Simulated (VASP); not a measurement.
# B (P6/mmm) in VASP: further runs

Runs on B. Level: RPBE. Tasks: single point, relaxation of cell and atoms.

Program: VASP 6.6.1. These are calculated values, not measurements. Logs are shortened: lines on timing, memory, paths and dates and some standing lists are left out, and cuts for length are marked.

## (1) The cell of the first run

It takes space group P6/mmm (No. 191, hexagonal). The conventional cell has a = 2.839 Å, b = 2.839 Å, c = 2.804 Å, α = 90.00°, β = 90.00°, γ = 120.00°. B (site symmetry 6/mmm) has 20 B at 2.16 to 2.84 Å within 2.9 Å. Within 2.2 Å of B (site symmetry -6m2) lie 9 B at 1.64 to 2.16 Å.

## (2) Single point, RPBE (volume scaled by 0.96)

Input file INCAR:

```
SYSTEM = B
  ALGO = Normal
  EDIFF = 1E-7
  ENCUT = 520
  GGA = RP
  ISIF = 2
  ISMEAR = -1
  LASPH = .TRUE.
  LCHARG = .FALSE.
  LREAL = .FALSE.
  LWAVE = .FALSE.
  NBANDS = 12
  NELM = 80
  PREC = Accurate
  SIGMA = 0.1
```

Input file KPOINTS:

```
k-points
0
G
  14 14 12
  0 0 0
```

Input file POSCAR:

```
B
1.0
    2.8394145936      0.0000000000      0.0000000000
   -1.4197072968      2.4590051699      0.0000000000
    0.0000000000      0.0000000000      2.8042887812
B
3
Direct
    1.0000000000      0.0000000000      0.0000000000
    0.3333333333      0.6666666667      0.5000000000
    0.6666666667      0.3333333333      0.5000000000
```

Potentials or basis: VASP PAW PBE potentials, release 64 (B).

On the command line:

```console
$ cat potpaw_PBE.64/B/POTCAR > POTCAR
$ mpirun -np 1 vasp_std > vasp.out
```

OUTCAR:

```text
SYSTEM = B
   EDIFF = 1E-7
   ENCUT = 520
   GGA = RP
   ISIF = 2
   ISMEAR = -1
   LASPH = .TRUE.
   LREAL = .FALSE.
   NELM = 80
   PREC = Accurate

 ion  position               nearest neighbor table
   1  0.000  0.000  0.000-   2 2.16   3 2.16   2 2.16   3 2.16   2 2.16   2 2.16   3 2.16   3 2.16
                             3 2.16   3 2.16   2 2.16   2 2.16
   2  0.333  0.667  0.500-   3 1.64   3 1.64   3 1.64   1 2.16   1 2.16   1 2.16   1 2.16   1 2.16
                             1 2.16
   3  0.667  0.333  0.500-   2 1.64   2 1.64   2 1.64   1 2.16   1 2.16   1 2.16   1 2.16   1 2.16
                             1 2.16

  LATTYP: Found a hexagonal cell.
 ALAT       =     2.8394145936
 C/A-ratio  =     0.9876292062

  Lattice vectors:

 A1 = (   2.8394145936,   0.0000000000,   0.0000000000)
 A2 = (  -1.4197072968,   2.4590051699,   0.0000000000)
 A3 = (   0.0000000000,   0.0000000000,   2.8042887812)

Analysis of symmetry for initial positions (statically):
=====================================================================
 Subroutine PRICEL returns:
 Original cell was already a primitive cell.

 Routine SETGRP: Setting up the symmetry group for a
 hexagonal supercell.

 Subroutine GETGRP returns: Found 24 space group operations
 (whereof 24 operations were pure point group operations)
 out of a pool of 24 trial point group operations.

The static configuration has the point symmetry D_6h.

Analysis of symmetry for dynamics (positions and initial velocities):
=====================================================================
 Subroutine PRICEL returns:
 Original cell was already a primitive cell.

 Routine SETGRP: Setting up the symmetry group for a
 hexagonal supercell.

 Subroutine GETGRP returns: Found 24 space group operations
 (whereof 24 operations were pure point group operations)
 out of a pool of 24 trial point group operations.

The dynamic configuration has the point symmetry D_6h.

 Subroutine INISYM returns: Found 24 space group operations
 (whereof 24 operations are pure point group operations),
 and found     1 'primitive' translations

----------------------------------------------------------------------------------------

                                     Primitive cell

  volume of cell :      19.5799

  direct lattice vectors                    reciprocal lattice vectors
     2.839414594  0.000000000  0.000000000     0.352185272  0.203334261  0.000000000
    -1.419707297  2.459005170  0.000000000     0.000000000  0.406668523  0.000000000
     0.000000000  0.000000000  2.804288781     0.000000000  0.000000000  0.356596655

  length of vectors
     2.839414594  2.839414594  2.804288781     0.406668523  0.406668523  0.356596655

  position of ions in fractional coordinates (direct lattice)
     0.000000000  0.000000000  0.000000000
     0.333333333  0.666666667  0.500000000
     0.666666667  0.333333333  0.500000000

  ion indices of the primitive-cell ions
   primitive index   ion index
                 1           1
                 2           2
                 3           3

----------------------------------------------------------------------------------------

 KPOINTS: k-points

Automatic generation of k-mesh.
 Grid dimensions read from file:
 generate k-points for:   14   14   12

 Generating k-lattice:

  Cartesian coordinates                     Fractional coordinates (reciprocal lattice)
     0.025156091  0.014523876  0.000000000     0.071428571  0.000000000  0.000000000
     0.000000000  0.029047752  0.000000000     0.000000000  0.071428571  0.000000000
     0.000000000  0.000000000  0.029716388     0.000000000  0.000000000  0.083333333

  Length of vectors
     0.029047752  0.029047752  0.029716388

  Shift w.r.t. Gamma in fractional coordinates (k-lattice)
     0.000000000  0.000000000  0.000000000

 Subroutine IBZKPT returns following result:
 ===========================================

 Found    168 irreducible k-points:

 Following reciprocal coordinates:
            Coordinates               Weight
  0.000000  0.000000  0.000000      1.000000
  0.071429  0.000000  0.000000      6.000000
  0.142857  0.000000  0.000000      6.000000
  0.214286  0.000000  0.000000      6.000000
  0.285714  0.000000  0.000000      6.000000
  0.357143  0.000000  0.000000      6.000000
[... 16 lines left out ...]
  0.285714  0.285714  0.000000      6.000000
  0.357143  0.285714  0.000000      6.000000
 [... further k-points ...]
   k-points           NKPTS =    168   k-points in BZ     NKDIM =    168   number of bands    NBANDS=     12
   number of dos      NEDOS =    301   number of ions     NIONS =      3
   total plane-waves  NPLWV =  13824
   dimension x,y,z NGX =    24 NGY =   24 NGZ =   24
   dimension x,y,z NGXF=    48 NGYF=   48 NGZF=   48
   ions per type =               3
   NGX,Y,Z   is equivalent  to a cutoff of  14.05, 14.05, 14.23 a.u.
   NGXF,Y,Z  is equivalent  to a cutoff of  28.10, 28.10, 28.46 a.u.
 SYSTEM =  B
   PREC   = accura    normal or accurate (medium, high low for compatibility)
   ISTART =      0    job   : 0-new  1-cont  2-samecut
   ICHARG =      2    charge: 1-file 2-atom 10-const
   ISPIN  =      1    spin polarized calculation?
   LNONCOLLINEAR =      F non collinear calculations
   LSORBIT =      F    spin-orbit coupling
   LASPH  =      T    aspherical Exc in radial PAW
   ENCUT  =  520.0 eV  38.22 Ry    6.18 a.u.   5.28  5.28  5.21*2*pi/ulx,y,z
   NELM   =     80;   NELMIN=  2; NELMDL= -5     # of ELM steps
   EDIFF  = 0.1E-06   stopping-criterion for ELM
   LREAL  =      F    real-space projection
   EDIFFG = 0.1E-05   stopping-criterion for IOM
   NSW    =      0    number of steps for IOM
   IBRION =     -1    ionic relax: 0-MD 1-quasi-New 2-CG
   NFREE  =      0    steps in history (QN), initial steepest desc. (CG)
   ISIF   =      2    stress and relaxation
   ISYM   =      2    0-nonsym 1-usesym 2-fastsym
   POTIM  = 0.5000    time-step for ionic-motion
   TEBEG  =    0.0;   TEEND  =   0.0 temperature during run
   PSTRESS=    0.0 pullay stress
   NELECT =       9.0000    total number of electrons
   NUPDOWN=      -1.0000    fix difference up-down
   EMIN   =  10.00;   EMAX   =-10.00  energy-range for DOS
   EFERMI =   0.00;   METHOD = LEGACY
   ISMEAR =    -1;   SIGMA  =   0.10  broadening in eV -4-tet -1-fermi 0-gaus
   EFERMI_NEDOS =   21; number of points for ismear=-14 and -15
   IALGO  =     38    algorithm
   IMIX   =      4    mixing-type and parameters
     AMIX     =   0.40;   BMIX     =  1.00
     AMIX_MAG =   1.60;   BMIX_MAG =  1.00
  volume/ion in A,a.u.               =       6.53        44.04
  Fermi-wavevector in a.u.,A,eV,Ry     =   1.263432  2.387541 21.718455  1.596261
  Thomas-Fermi vector in A             =   2.396790
   LORBIT       =      0    0 simple, 1 ext, 2 COOP (PROOUT), +10 PAW based schemes
   GGA     = RP    functional components
   LHFCALC =     F    Hartree Fock is set to
   AEXX    =    0.0000 exact exchange contribution
   IVDW    =     0    specifies the selected vdW correction
   LEPSILON=     F    determine dielectric tensor
   LRPA    =     F    only Hartree local field effects (RPA)
 non-spin polarized calculation
  energy-cutoff  :      520.00
  volume of cell :       19.58
 maximum number of plane-waves:       541
 NGX is ok and might be reduce to    24
   NGX = 11   NGY = 11   NGZ = 11

 number of electron       9.0000000 magnetization

 Free energy of the ion-electron system (eV)
  ---------------------------------------------------
  ext. energy  EPLUGINS =         0.00000000
  ---------------------------------------------------
  free energy    TOTEN  =       -16.13711246 eV

  energy without entropy =      -16.12436428  energy(sigma->0) =      -16.13073837

 E-fermi :   8.4635     XC(G=0): -12.4328

 val. band max:        8.4471152597   @ k =   0.2857   0.2143   0.0000
 cond. band min:       8.4792443675   @ k =   0.4286   0.0000   0.1667
 fundamental gap:      0.0321291078
 Fermi energy:         8.4634521925

 k-point     1 :       0.0000    0.0000    0.0000
  band No.  band energies     occupation
      1      -8.7552      2.00000
      2       4.1364      2.00000
      3       7.4298      1.99994
      4       7.4298      1.99994
      5       9.3993      0.00017
      6       9.3993      0.00017
      7      10.7938      0.00000
      8      18.1716      0.00000
      9      18.2910      0.00000
     10      19.7709      0.00000
     11      21.1547      0.00000
     12      22.6296      0.00000

 k-point     2 :       0.0714    0.0000    0.0000
  band No.  band energies     occupation
      1      -8.6550      2.00000
      2       4.2549      2.00000
      3       6.4788      2.00000
      4       6.7278      2.00000
      5       9.8479      0.00000
      6      10.2395      0.00000
      7      10.8559      0.00000
      8      18.4362      0.00000
      9      18.5978      0.00000
     10      19.4802      0.00000
     11      20.8056      0.00000
     12      22.5361      0.00000

 k-point     3 :       0.1429    0.0000    0.0000
  band No.  band energies     occupation
      1      -8.3546      2.00000
      2       4.6097      2.00000
      3       4.7311      2.00000
      4       5.6579      2.00000
      5      10.2496      0.00000
      6      11.0554      0.00000
      7      11.6928      0.00000
      8      18.5985      0.00000
      9      18.5995      0.00000
     10      19.6075      0.00000
     11      19.9564      0.00000
     12      22.3495      0.00000
[... 286 lines left out ...]
 k-point    23 :       0.2857    0.2857    0.0000
  band No.  band energies     occupation
      1      -4.0190      2.00000
      2      -1.4431      2.00000
      3      -1.2531      2.00000
      4       9.6800      0.00001
      5      12.5477      0.00000
      6      12.5771      0.00000
      7      13.0705      0.00000
      8      13.9869      0.00000
      9      14.8209      0.00000
     10      18.0669      0.00000
     11      19.8612      0.00000
     12      25.0403      0.00000

 k-point    24 :       0.3571    0.2857    0.0000
  band No.  band energies     occupation
      1      -2.9189      2.00000
      2      -2.6169      2.00000
      3      -1.4349      2.00000
      4      10.8543      0.00000
      5      11.4143      0.00000
      6      12.7177      0.00000
      7      12.7528      0.00000
      8      14.1906      0.00000
      9      14.6248      0.00000
     10      18.4857      0.00000
     11      20.3594      0.00000
     12      23.6224      0.00000

 [... further k-points ...]
[... 5 lines left out ...]
  --------------------------------------------------------------------------------------
  -------------------------------------------------------------------------------------
  Total        1.4350529      1.4350529      0.6360042      0.0000000     -0.0000000      0.0000000
  in kB      117.4268762    117.4268762     52.0426682      0.0000000     -0.0000000      0.0000000
  external PRESSURE =      95.6321402 kB  Pullay stress =       0.0000000 kB

 VOLUME and BASIS-vectors are now :
 -----------------------------------------------------------------------------
  energy-cutoff  :      520.00
  volume of cell :       19.58
      direct lattice vectors                 reciprocal lattice vectors
     2.839414594  0.000000000  0.000000000     0.352185272  0.203334261  0.000000000
    -1.419707297  2.459005170  0.000000000     0.000000000  0.406668523  0.000000000
     0.000000000  0.000000000  2.804288781     0.000000000  0.000000000  0.356596655

 POSITION                                       TOTAL-FORCE (eV/Angst)
 -----------------------------------------------------------------------------------
      0.00000      0.00000      0.00000         0.000000      0.000000      0.000000
     -0.00000      1.63934      1.40214        -0.000000      0.000000     -0.000000
      1.41971      0.81967      1.40214         0.000000     -0.000000      0.000000
 -----------------------------------------------------------------------------------
    total drift:                                0.000000     -0.000000      0.000000

  FREE ENERGIE OF THE ION-ELECTRON SYSTEM (eV)
  ---------------------------------------------------
  free  energy   TOTEN  =       -16.1371124636 eV

  energy  without entropy=      -16.1243642779  energy(sigma->0) =      -16.13073837
```

Wall time 53 s (1 thread of AMD EPYC 7R13, shared host); peak memory 0.12 GiB.

What came out:

| Quantity | Value |
| --- | --- |
| Free energy | -16.1371 eV |
| Pressure | 9.6 GPa |

Stress tensor (GPa, compression positive):
```
11.74  0.00  0.00
 0.00 11.74  0.00
 0.00  0.00  5.20
```

Caveat: the cell differs from its parent crystal (volume scaled by 0.96); the PAW data sets were made with another functional, which shifts forces and pressure a little.

## (3) Single point, RPBE

This run uses another cell than the first one, of 6.80 Å³/atom, 1.042 times its volume.

Input file INCAR:

```
PREC     = Accurate       # precision mode
ENCUT    = 520            # plane-wave cutoff, eV
EDIFF    = 1E-7           # SCF threshold, eV
ISMEAR   = -1             # smearing method
SIGMA    = 0.1            # smearing width, eV
LREAL    = F              # projectors in reciprocal space
LASPH    = T              # aspherical terms in the spheres
NELM     = 100            # most SCF steps
ALGO     = Normal         # electronic algorithm
ISIF     = 2              # what is computed and relaxed
LWAVE    = F              # write WAVECAR
LCHARG   = T              # write CHGCAR
GGA      = RP             # functional
LELF     = T              # ELF
LVHAR    = T            
NBANDS   = 12             # bands
```

Input file KPOINTS:

```
Automatic mesh
0
Gamma
  14 14 12
```

Input file POSCAR:

```
B
1.0
    2.8783155179      0.0000000000      0.0000000000
   -1.4391577590      2.4926943586      0.0000000000
    0.0000000000      0.0000000000      2.8427084702
B
3
Direct
    1.0000000000      0.0000000000      0.0000000000
    0.3333333333      0.6666666667      0.5000000000
    0.6666666667      0.3333333333      0.5000000000
```

Potentials or basis: VASP PAW PBE potentials, release 64 (B).

On the command line:

```console
$ cat potpaw_PBE.64/B/POTCAR > POTCAR
$ mpirun -np 1 vasp_std > vasp.out
```

It took 55 s on 1 thread of AMD EPYC 7R13, shared host; peak memory 0.12 GiB.

It converged, with:

```
Free energy : -16.1612 eV
Pressure    : -0.1 GPa
```

Stress tensor (GPa, compression positive):
```
 0.23  0.00  0.00
 0.00  0.23  0.00
 0.00  0.00 -0.87
```

Levels at points of the mesh, in eV from the Fermi level:
```csv
k point,band 1,band 2,band 3,band 4,band 5,band 6,band 7,band 8,band 9
"(0.00, 0.00, 0.00)",-16.79,-4.15,-0.99,-0.99,0.95,0.95,2.06,9.39,9.48
"(0.50, 0.00, 0.00)",-12.19,-11.89,-5.34,1.14,1.39,1.59,4.91,5.99,7.11
"(0.00, 0.00, 0.50)",-13.74,-12.12,-0.13,-0.13,3.89,3.89,6.63,6.63,7.44
"(0.50, 0.00, 0.50)",-9.90,-8.52,-7.49,-6.28,-3.19,1.61,3.87,4.43,12.74
```

Caveat: the PAW data sets were made with another functional, which shifts forces and pressure a little.

## (4) Single point, RPBE (volume scaled by 1.08)

Input file INCAR:

```
PREC = Accurate
ENCUT = 520
EDIFF = 1E-6
ISMEAR = -1
SIGMA = 0.1
LREAL = F
LASPH = T
NELM = 100
ALGO = Normal
ISIF = 2
LWAVE = F
LCHARG = T
GGA = RP
LELF = T
LVHAR = T
NBANDS = 12
```

KPOINTS is that of step 3.

Input file POSCAR:

```
B
1.0
    2.9531101815      0.0000000000      0.0000000000
   -1.4765550908      2.5574684374      0.0000000000
    0.0000000000      0.0000000000      2.9165778645
B
3
Direct
    1.0000000000      0.0000000000      0.0000000000
    0.3333333333      0.6666666667      0.5000000000
    0.6666666667      0.3333333333      0.5000000000
```

Potentials or basis: VASP PAW PBE potentials, release 64 (B).

On the command line:

```console
$ cat potpaw_PBE.64/B/POTCAR > POTCAR
$ mpirun -np 1 vasp_std > vasp.out
```

OUTCAR:

```text
PREC = Accurate
   ENCUT = 520
   EDIFF = 1E-6
   ISMEAR = -1
   LREAL = F
   LASPH = T
   NELM = 100
   ISIF = 2
   GGA = RP

 ion  position               nearest neighbor table
   1  0.000  0.000  0.000-
   2  0.333  0.667  0.500-   3 1.70   3 1.70   3 1.70
   3  0.667  0.333  0.500-   2 1.70   2 1.70   2 1.70

  LATTYP: Found a hexagonal cell.
 ALAT       =     2.9531101815
 C/A-ratio  =     0.9876292062

  Lattice vectors:

 A1 = (   2.9531101815,   0.0000000000,   0.0000000000)
[... 540 lines left out ...]
      8      12.3499      0.00000
      9      12.7498      0.00000
     10      16.4530      0.00000
     11      18.1065      0.00000
     12      21.6644      0.00000

 [... further k-points ...]
[... 5 lines left out ...]
  --------------------------------------------------------------------------------------
  -------------------------------------------------------------------------------------
  Total       -2.3718389     -2.3718389     -1.3428491      0.0000000     -0.0000000     -0.0000000
  in kB     -172.5171424   -172.5171424    -97.6729441      0.0000000     -0.0000000     -0.0000000
  external PRESSURE =    -147.5690763 kB  Pullay stress =       0.0000000 kB

 VOLUME and BASIS-vectors are now :
 -----------------------------------------------------------------------------
  energy-cutoff  :      520.00
  volume of cell :       22.03
      direct lattice vectors                 reciprocal lattice vectors
     2.953110182  0.000000000  0.000000000     0.338626038  0.195505834  0.000000000
    -1.476555091  2.557468437  0.000000000     0.000000000  0.391011668  0.000000000
     0.000000000  0.000000000  2.916577864     0.000000000  0.000000000  0.342867582

 POSITION                                       TOTAL-FORCE (eV/Angst)
 -----------------------------------------------------------------------------------
      0.00000      0.00000      0.00000        -0.000000      0.000000      0.000000
     -0.00000      1.70498      1.45829        -0.000000      0.000000      0.000000
      1.47656      0.85249      1.45829         0.000000      0.000000      0.000000
 -----------------------------------------------------------------------------------
    total drift:                                0.000000     -0.000000      0.000000

  FREE ENERGIE OF THE ION-ELECTRON SYSTEM (eV)
  ---------------------------------------------------
  free  energy   TOTEN  =       -16.0818462876 eV

  energy  without entropy=      -16.0675942023  energy(sigma->0) =      -16.07472024
```

stdout:

```text
POSCAR found type information on POSCAR B
 POSCAR found :  1 types and       3 ions
 scaLAPACK will be used
 -----------------------------------------------------------------------------
|                                                                             |
|                                                                             |
|     You enforced a specific xc type in the INCAR file but a different       |
|     I HOPE YOU KNOW WHAT YOU ARE DOING!                                     |
|                                                                             |
 -----------------------------------------------------------------------------

 LDA part: xc-table for (Slater+PW92), standard interpolation
 POSCAR, INCAR and KPOINTS ok, starting setup
 FFT: planning ... GRIDC
 FFT: planning ... GRID_SOFT
 FFT: planning ... GRID
 WAVECAR not read
 entering main loop
```

Wall time 50 s (1 thread of AMD EPYC 7R13, shared host); peak memory 0.12 GiB.

What came out:

* Free energy: -16.0818 eV
* Pressure: -14.8 GPa

Stress tensor (GPa, compression positive):
```
-17.25   0.00   0.00
  0.00 -17.25   0.00
  0.00   0.00  -9.77
```

Caveat: the cell differs from its parent crystal (volume scaled by 1.08); the PAW data sets were made with another functional, which shifts forces and pressure a little.

[end of part 1 of 2]
